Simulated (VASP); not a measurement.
Runs of VASP 6.6.1 on SrVO3. The structure is that of space group Pm-3m (No. 221), or close to it. The cells are those of the table. 

```csv
cell,gap on the mesh (eV),pressure (GPa)
"a = 3.909 Å, 5 atoms",none,-5.8
"a = 3.883 Å, 5 atoms",none,-2.6
"a = 3.806 Å, 5 atoms",none,(a)
"a = 3.832 Å, 5 atoms",none,4.8
```

Alike in all rows: task single point; level PBE; potentials or basis VASP PAW PBE potentials, release 64 (Sr_sv, V_sv, O); no spin polarisation; k mesh 8 × 8 × 8; cutoff (eV) 520; smearing gaussian 0.05 eV.

Estimate the missing entries.

(a) 9.1.

Caveats: an odd number of electrons without spin polarisation forces a metal; a magnetic or distorted state may lie lower; the run has no spin polarisation; semilocal functionals often make such compounds metallic where correlation or magnetic order opens a gap, which also shifts bond lengths; the cell stands under pressure (at least some runs); the cell stands under tension (at least some runs).

A k mesh can miss the band edges, and the runs leave out spin-orbit coupling on Sr.

A gap of «none» marks levels without a gap at the run's occupations.

Timing: 4 timed runs behind this (PBE single point; inputs of 5 atoms) needed 40 to 55 s of wall time each, on one MPI rank of Intel Xeon Platinum 8488C (Sapphire Rapids). Launch command: `mpirun -np 1 vasp_std > vasp.out`. The hosts were shared with other jobs.
